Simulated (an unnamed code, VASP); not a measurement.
WC: VASP beside the unnamed code

Contents of INCAR:

```
PREC = Accurate
ENCUT = 520
EDIFF = 1E-7
ISMEAR = 0
SIGMA = 0.1
LREAL = F
LASPH = T
NELM = 80
ALGO = Normal
ISIF = 2
LWAVE = F
LCHARG = F
GGA = PE
NBANDS = 16
```

KPOINTS

```
regular mesh
0
Gamma
  15 15 14
```

POSCAR

```
WC
1.0
    2.9005014360      0.0000000000      0.0000000000
   -1.4502507180      2.5119079273      0.0000000000
    0.0000000000      0.0000000000      2.8290000000
W C
1 1
Direct
    0.0000000000      0.0000000000      0.0000000000
    0.6408769664      0.3190095599      0.5478013432
```

Input for the unnamed code:

```yaml
crystal:
  lattice:
    - [2.900501436, 0.0, 0.0]
    - [-1.450250718, 2.5119079273, 0.0]
    - [0.0, 0.0, 2.829]
  atoms:
    - { symbol: W, position: [0.0, 0.0, 0.0] }
    - { symbol: C, position: [0.6408769664, 0.3190095599, 0.5478013432] }
basis:
  ecutwfc: 420
kpoints:
  mp_grid: { grid: [15, 15, 14] }
hamiltonian:
  xc: pbe
scf:
  occupations: { method: gaussian, width: 0.1 }
output:
  forces: true
  stress: true
  eigenvalues: true
```

Change from the starting cell: one atom moved.

Alike in both runs: task single point; functional PBE; k mesh 15 × 15 × 14; occupations gaussian, width 0.1 eV; no spin polarisation.

|  | VASP | unnamed code |
| --- | --- | --- |
| version | VASP 6.6.1 | unnamed code |
| potentials or method | VASP PAW PBE potentials, release 64 (W_sv, C) | scalar-relativistic, plane waves, PAW |
| plane-wave cutoff (eV) | 520 | 420 |
| valence electrons in the cell | 18 | 18 |

|  | VASP | unnamed code | unnamed code less VASP |
| --- | --- | --- | --- |
| gap on the k mesh at the Fermi level (eV) | none | none | - |
| pressure (GPa) | 14.6 | 13.3 | -1.22 |
| traceless stress, the component that is largest in VASP (GPa) | -3.20 | -3.17 | +0.026 |
| rms of the force components (eV/Å) | 1.382 | 1.371 | -0.0101 |

Atom by atom the forces differ by 0.010 eV/Å (rms over components). A gap of «none» marks a metal or a gap that the smearing closes.

Neither program's run includes spin-orbit coupling.
